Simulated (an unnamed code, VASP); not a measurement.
Two plane-wave programs on SiO2

The input INCAR:

```
SYSTEM = SiO2
PREC = Accurate
ENCUT = 520
EDIFF = 1E-6
ISMEAR = 0
SIGMA = 0.02
LREAL = .FALSE.
LASPH = .TRUE.
NELM = 60
ALGO = Normal
ISIF = 2
LWAVE = .FALSE.
LCHARG = .TRUE.
GGA = PE
LELF = .TRUE.
LVHAR = .TRUE.
NBANDS = 44
```

File KPOINTS:

```
regular mesh
0
G
  6 6 6
  0 0 0
```

File POSCAR:

```
SiO2
1.0
    0.0000000000      4.5504880954      7.2675998802
    2.2784212268      0.0000000000      7.2675998802
    2.2784212268      4.5504880954      0.0000000000
Si O
4 8
Direct
    0.5613490632      0.5613490632      0.9386509368
    0.3113490632      0.3113490632      0.6886509368
    0.6886509368      0.6886509368      0.3113490632
    0.9386509368      0.9386509368      0.5613490632
    0.6250000000      0.1250000000      0.6250000000
    0.6250000000      0.6250000000      0.1250000000
    0.6250000000      0.6250000000      0.6250000000
    0.1250000000      0.6250000000      0.6250000000
    0.1726202285      0.8273797715      0.1726202285
    0.8273797715      0.1726202285      0.8273797715
    0.4226202285      0.0773797715      0.4226202285
    0.0773797715      0.4226202285      0.0773797715
```

Input for the unnamed code:

```yaml
crystal:
  lattice:
    - [0.0, 4.5504880954, 7.2675998802]
    - [2.2784212268, 0.0, 7.2675998802]
    - [2.2784212268, 4.5504880954, 0.0]
  atoms:
    - { symbol: Si, position: [0.5613490632, 0.5613490632, 0.9386509368] }
    - { symbol: Si, position: [0.3113490632, 0.3113490632, 0.6886509368] }
    - { symbol: Si, position: [0.6886509368, 0.6886509368, 0.3113490632] }
    - { symbol: Si, position: [0.9386509368, 0.9386509368, 0.5613490632] }
    - { symbol: O, position: [0.625, 0.125, 0.625] }
    - { symbol: O, position: [0.625, 0.625, 0.125] }
    - { symbol: O, position: [0.625, 0.625, 0.625] }
    - { symbol: O, position: [0.125, 0.625, 0.625] }
    - { symbol: O, position: [0.1726202285, 0.8273797715, 0.1726202285] }
    - { symbol: O, position: [0.8273797715, 0.1726202285, 0.8273797715] }
    - { symbol: O, position: [0.4226202285, 0.0773797715, 0.4226202285] }
    - { symbol: O, position: [0.0773797715, 0.4226202285, 0.0773797715] }
basis:
  ecutwfc: 420
kpoints:
  mp_grid: { grid: [6, 6, 6] }
  band_path: { path: [VBM, CBM], npoints: 2 }
hamiltonian:
  xc: pbe
scf:
  occupations: { method: gaussian, width: 0.02 }
output:
  forces: true
  stress: true
  eigenvalues: true
checkpoint:
  read: start.run
  write: ck
  compress: false
  write_wavefunctions: false
  write_every: 100000
```

Alike in both runs: task single point; functional PBE; k mesh 6 × 6 × 6; occupations gaussian, width 0.02 eV; no spin polarisation.

```csv
,VASP,unnamed code
version,VASP 6.6.1,unnamed code
potentials or method,"VASP PAW PBE potentials, release 64 (Si, O)","scalar-relativistic, plane waves, PAW"
plane-wave cutoff (eV),520,420
valence electrons in the cell,64,64
```

VASP gave:

* gap on the k mesh at the Fermi level (eV): 5.94
* least direct gap on the mesh (eV): 5.94
* pressure (GPa): 15.2
* traceless stress, the component that is largest in VASP (GPa): -0.17
* rms of the force components (eV/Å): 0.017

Task: Estimate the unnamed code's values.

Result: gap on the k mesh at the Fermi level (eV): 5.95; least direct gap on the mesh (eV): 5.95; pressure (GPa): 15.0; traceless stress, the component that is largest in VASP (GPa): -0.01; rms of the force components (eV/Å): 0.000.

Atom by atom the forces differ by 0.017 eV/Å (rms over components). With one functional, cell and mesh, what is left measures potentials, basis and numerics.

How long it took:

|  | unnamed code | VASP |
| --- | --- | --- |
| wall time | 27 s | not given |
| run on | 2 threads | 1 core |
| processor | Arm Neoverse V1 | Intel Xeon 8259CL |
| launch command | `dft run input.yaml --threads 2 --pin off --max-ram 5120MiB --backend cpu --events-out ev --progress --plain --runs-dir out` | `mpirun -np 1 vasp_std > vasp.out` |

Each time is that of a single run on a host shared with other jobs, which can slow it. A time includes anything else that the run computed. The unnamed code was a development build. These times show the scale of the cost.
